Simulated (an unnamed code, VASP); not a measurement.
## One calculation of Cu5Mo, two programs

```
Cu Mo
1.0
     2.73715    0.00000    0.00000
     0.00000    2.73715    0.00000
     0.00000    0.00000   11.59449
Cu Mo
5 1
Cartesian
  1.3686 1.3686 3.8782
  1.3686 1.3686 7.7163
  0.0000 0.0000 2.0405
  0.0000 0.0000 9.5540
  0.0000 0.0000 5.7972
  1.3686 1.3686 0.0000
```

Change from the starting cell: species swapped into the Hf5Pb type (P4/mmm, No. 123).

Alike in both runs: task relaxation of cell and atoms; functional PBE; k mesh 6 × 6 × 2; occupations gaussian, width 0.2 eV; no spin polarisation.

|  | VASP | unnamed code |
| --- | --- | --- |
| version | VASP 6.6.1 | unnamed code |
| potentials or method | VASP PAW PBE potentials, release 64 (Cu, Mo_sv) | scalar-relativistic, plane waves, PAW |
| plane-wave cutoff (eV) | 600 | 420 |
| valence electrons in the cell | 69 | 109 |

|  | VASP | unnamed code | unnamed code less VASP |
| --- | --- | --- | --- |
| gap on the k mesh at the Fermi level, each at its own relaxed structure (eV) | none | none | - |
| relaxed volume (Å³/atom) | 12.64 | 12.58 | -0.054 |
| relaxed length of the cell vector where the two differ most in proportion (Å) | 11.339 | 11.168 | -0.1708 |

A gap of «none» marks a metal or a gap that the smearing closes. VASP's potentials hold 69 valence electrons a cell and the unnamed code's 109, so a difference there can come from the potentials and not from the codes.

The k mesh is coarse, so the values compare programs but aren't converged.

How long it took:

|  | VASP | unnamed code |
| --- | --- | --- |
| wall time | not given | 21 s |
| run on | 1 core | 1 thread |
| processor | AMD EPYC 9R45 (Zen 5) | Intel Xeon Platinum 8488C (Sapphire Rapids) |
| launch command | `mpirun -np 1 vasp_std > vasp.out` | `dft run input.yaml --threads 1 --pin off --max-ram 2560MiB --backend cpu --events-out ev --progress --plain --runs-dir out` |

Each time is that of a single run on a host shared with other jobs, which can slow it. The unnamed code's time covers its whole relaxation, of 4 steps. The unnamed code was a development build. These times show the scale of the cost.
